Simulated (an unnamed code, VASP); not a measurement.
Al3GaN4 in VASP and in the unnamed code

File INCAR:

```
PREC = Accurate ; ENCUT = 520
EDIFF = 1E-6 ; ISMEAR = 0
SIGMA = 0.05 ; LREAL = False
LASPH = True ; NELM = 100
ALGO = Normal ; ISIF = 2
LWAVE = False ; LCHARG = False
GGA = PS ; NBANDS = 31
```

Contents of KPOINTS:

```
Automatic mesh
0
Gamma
  6 6 6
```

File POSCAR:

```
Al3GaN4
1.0
    4.4014385300      0.0000000000      0.0000000000
    0.0000000000      4.4014385300      0.0000000000
    0.0000000000      0.0000000000      4.4014385300
Al Ga N
3 1 4
Direct
    0.4922549773      0.4922549773     -0.0081153023
    0.5000000000      0.0000000000      0.5000000000
    0.0000000000      0.5000000000      0.5000000000
    0.0000000000      0.0000000000      0.0000000000
    0.7441634300      0.7441634300      0.2558365700
    0.7441634300      0.2558365700      0.7441634300
    0.2558365700      0.7441634300      0.7441634300
    0.2558365700      0.2558365700      0.2558365700
```

Input for the unnamed code:

```yaml
crystal:
  lattice:
    - [4.40143853, 0.0, 0.0]
    - [0.0, 4.40143853, 0.0]
    - [0.0, 0.0, 4.40143853]
  atoms:
    - { symbol: Al, position: [0.4922549773, 0.4922549773, -0.0081153023] }
    - { symbol: Al, position: [0.5, 0.0, 0.5] }
    - { symbol: Al, position: [0.0, 0.5, 0.5] }
    - { symbol: Ga, position: [0.0, 0.0, 0.0] }
    - { symbol: "N", position: [0.74416343, 0.74416343, 0.25583657] }
    - { symbol: "N", position: [0.74416343, 0.25583657, 0.74416343] }
    - { symbol: "N", position: [0.25583657, 0.74416343, 0.74416343] }
    - { symbol: "N", position: [0.25583657, 0.25583657, 0.25583657] }
basis:
  ecutwfc: 420
kpoints:
  mp_grid: { grid: [6, 6, 6] }
hamiltonian:
  xc: pbesol
scf:
  occupations: { method: gaussian, width: 0.05 }
output:
  forces: true
  stress: true
  eigenvalues: true
```

Alike in both runs: task single point; functional PBEsol; k mesh 6 × 6 × 6; occupations gaussian, width 0.05 eV; no spin polarisation.

```csv
,VASP,unnamed code
version,VASP 6.6.1,unnamed code
potentials or method,"VASP PAW PBE potentials, release 64 (Al, Ga_d, N)","scalar-relativistic, plane waves, PAW"
plane-wave cutoff (eV),520,420
valence electrons in the cell,42,42
```

The unnamed code gave:

| Property | Result |
| --- | --- |
| gap on the k mesh at the Fermi level (eV) | 3.08 |
| least direct gap on the mesh (eV) | 3.08 |
| pressure (GPa) | 0.9 |
| traceless stress, the component that is largest in VASP (GPa) | -0.58 |
| rms of the force components (eV/Å) | 0.273 |

Task: What did VASP give for the same quantities?

Result: gap on the k mesh at the Fermi level (eV): 3.08; least direct gap on the mesh (eV): 3.08; pressure (GPa): 0.8; traceless stress, the component that is largest in VASP (GPa): -0.60; rms of the force components (eV/Å): 0.276.

VASP's potentials were made for PBE, not for PBEsol. Atom by atom the forces differ by 0.004 eV/Å (rms over components).

How long it took:

|  | VASP | unnamed code |
| --- | --- | --- |
| wall time | not given | 6.7 s |
| run on | 1 core | 2 threads |
| processor | AMD EPYC 7R13 (Zen 3) | Intel Xeon Platinum 8375C (Ice Lake) |
| launch command | `mpirun -np 1 vasp_std > vasp.out` | `dft run input.yaml --threads 2 --pin off --max-ram 5120MiB --backend cpu --events-out ev --progress --plain --runs-dir out` |

Each run was timed once on a host shared with other jobs, which can slow it. A time includes anything else that the run computed. The unnamed code was a development build. These times show the scale of the cost.
